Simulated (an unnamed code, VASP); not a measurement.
**Two plane-wave programs on Ge**

```xyz
4
Lattice="4.0055 0.0000 0.0000 -2.0027 3.4688 0.0000 0.0000 0.0000 6.5354" Properties=species:S:1:pos:R:3 pbc="T T T"
Ge    0.0000    2.3126   -0.0051
Ge    2.0027    1.1563    3.2626
Ge    0.0000    2.3126    2.4493
Ge    2.0027    1.1563    5.7171
```

Change from the starting cell: strained cell.

Alike in both runs: functional r2SCAN; k mesh 9 × 9 × 6; occupations gaussian, width 0.01 eV; no spin polarisation.

The unnamed code relaxed the structure, and its values are those at the end. VASP's run is a single point on that final structure, the one shown.

|  | VASP | unnamed code |
| --- | --- | --- |
| version | VASP 6.6.1 | unnamed code |
| potentials or method | VASP PAW PBE potentials, release 64 (Ge_d) | scalar-relativistic, plane waves, PAW |
| plane-wave cutoff (eV) | 550 | 500 |
| valence electrons in the cell | 56 | 56 |

|  | VASP | unnamed code | unnamed code less VASP |
| --- | --- | --- | --- |
| gap on the k mesh at the Fermi level (eV) | none | none | - |
| pressure (GPa) | 0.5 | 0.4 | -0.05 |

VASP's potentials were made for PBE, not for r2SCAN. A gap of «none» marks a metal or a gap that the smearing closes. The unnamed code's warnings: stress scf threshold loose.

How long it took:

|  | unnamed code | VASP |
| --- | --- | --- |
| wall time | 19 s | not given |
| run on | 4 threads | 1 core |
| processor | Intel Xeon Platinum 8259CL (Skylake/Cascade Lake) | virtual AMD Turin |
| launch command | `dft run input.yaml --threads 4 --pin off --max-ram 10240MiB --backend cpu --events-out ev --progress --plain --runs-dir out` | `mpirun -np 1 vasp_std > vasp.out` |

Each run was timed once on a host shared with other jobs, which can slow it. The unnamed code's time covers its whole relaxation, of 4 steps. The unnamed code was a development build. These times show the scale of the cost.
